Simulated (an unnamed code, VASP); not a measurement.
SnSe: VASP beside the unnamed code

```xyz
8
Lattice="11.7393 0.0000 0.0000 0.0000 4.1295 0.0000 0.0000 0.0000 4.6412" Properties=species:S:1:pos:R:3 pbc="T T T"
Sn    7.2898    3.0971    1.7712
Sn   10.3191    1.0324    4.0918
Sn    4.4495    1.0324    2.8700
Sn    1.4201    3.0971    0.5494
Se    1.7403    1.0324    2.3701
Se    7.6099    1.0324    4.5917
Se    4.1294    3.0971    0.0495
Se    9.9990    3.0971    2.2711
```

Change from the starting cell: uniaxial_z strain -1.0%.

Alike in both runs: task single point; functional PBE; k mesh 2 × 6 × 6; occupations fermi-dirac, width 0.02 eV; no spin polarisation.

|  | VASP | unnamed code |
| --- | --- | --- |
| version | VASP 6.6.1 | unnamed code |
| potentials or method | VASP PAW PBE potentials, release 64 (Sn_d, Se) | plane waves, PAW |
| plane-wave cutoff (eV) | 520 | 420 |
| valence electrons in the cell | 80 | 120 |

VASP gave:

| Property | Result |
| --- | --- |
| pressure (GPa) | 1.4 |
| traceless stress, the component that is largest in VASP (GPa) | 0.25 |
| rms of the force components (eV/Å) | 0.136 |

Task: Estimate the unnamed code's values.

Result: Pressure (GPa): 1.4; traceless stress, the component that is largest in VASP (GPa): 0.25; rms of the force components (eV/Å): 0.126.

Atom by atom the forces differ by 0.010 eV/Å (rms over components). VASP's potentials hold 80 valence electrons a cell and the unnamed code's 120, so a difference there can come from the potentials and not from the codes.

Time and hardware:

|  | VASP | unnamed code |
| --- | --- | --- |
| wall time | not given | 12 s |
| run on | 1 core | 2 threads |
| processor | Intel Xeon 8259CL | AMD EPYC 7R13 (Zen 3) |
| launch command | `mpirun -np 1 vasp_std > vasp.out` | `dft run input.yaml --threads 2 --pin off --max-ram 20275MiB --backend cpu --events-out ev --progress --plain --runs-dir out` |

Each run was timed once on a shared host, so it is rough. A run may also have computed things that aren't shown. The unnamed code was a development build. These times show the scale of the cost.
